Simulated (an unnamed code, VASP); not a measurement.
One calculation of Ta4O, two programs

File INCAR:

```
ALGO = Normal ; EDIFF = 1E-7
ENCUT = 520 ; GGA = PS
ISIF = 2 ; ISMEAR = 0
LASPH = True ; LCHARG = False
LREAL = False ; LWAVE = False
NBANDS = 33 ; NELM = 60
PREC = Accurate ; SIGMA = 0.15
```

File KPOINTS:

```
k-points
0
Gamma
  14 14 8
```

POSCAR

```
Ta4O
1.0
    3.2109380109      0.0000000000      0.0000000000
    0.0000000000      3.2109380109      0.0000000000
    0.0000000000      0.0000000000      7.9844069222
Ta O
4 1
Direct
    0.0000000000      0.0000000000      0.5000000000
    0.5000000000      0.5000000000      0.7827832025
    0.5000000000      0.5000000000      0.2172167975
    0.0000000000      0.0000000000      0.0000000000
    0.5000000000      0.5000000000      0.5000000000
```

Input for the unnamed code:

```yaml
crystal:
  lattice:
    - [3.2109380109, 0.0, 0.0]
    - [0.0, 3.2109380109, 0.0]
    - [0.0, 0.0, 7.9844069222]
  atoms:
    - { symbol: Ta, position: [0.0, 0.0, 0.5] }
    - { symbol: Ta, position: [0.5, 0.5, 0.7827832025] }
    - { symbol: Ta, position: [0.5, 0.5, 0.2172167975] }
    - { symbol: Ta, position: [0.0, 0.0, 0.0] }
    - { symbol: O, position: [0.5, 0.5, 0.5] }
basis:
  ecutwfc: 420
kpoints:
  mp_grid: { grid: [14, 14, 8] }
hamiltonian:
  xc: pbesol
scf:
  occupations: { method: gaussian, width: 0.15 }
output:
  forces: true
  stress: true
  eigenvalues: true
```

Change from the starting cell: strain +0.0875 x Voigt [0, 0, 1, 0, 0, 0], atoms carried along.

Alike in both runs: task single point; functional PBEsol; k mesh 14 × 14 × 8; occupations gaussian, width 0.15 eV; no spin polarisation.

```csv
,VASP,unnamed code
version,VASP 6.6.1,unnamed code
potentials or method,"VASP PAW PBE potentials, release 64 (Ta_pv, O)","scalar-relativistic, plane waves, PAW"
plane-wave cutoff (eV),520,420
valence electrons in the cell,50,58
```

|  | VASP | unnamed code | unnamed code less VASP |
| --- | --- | --- | --- |
| gap on the k mesh at the Fermi level (eV) | none | none | - |
| pressure (GPa) | -16.5 | -16.7 | -0.18 |
| traceless stress, the component that is largest in VASP (GPa) | -7.06 | -7.09 | -0.036 |
| rms of the force components (eV/Å) | 0.171 | 0.180 | +0.0084 |

VASP's potentials were made for PBE, not for PBEsol. Atom by atom the forces differ by 0.008 eV/Å (rms over components). A gap of «none» marks a metal or a gap that the smearing closes. With one functional, cell and mesh, what is left measures potentials, basis and numerics. VASP's potentials hold 50 valence electrons a cell and the unnamed code's 58, so a difference there can come from the potentials and not from the codes.

Spin-orbit coupling is off throughout.

Time and hardware:

- unnamed code: 12 s of wall time on 1 thread of an Intel Xeon 6975P-C (Granite Rapids), started by `dft run input.yaml --threads 1 --pin off --max-ram 2560MiB --backend cpu --events-out ev --progress --plain --runs-dir out`.

Each time is that of a single run on a host shared with other jobs, which can slow it. A time includes anything else that the run computed. The unnamed code was a development build. These times show the scale of the cost.
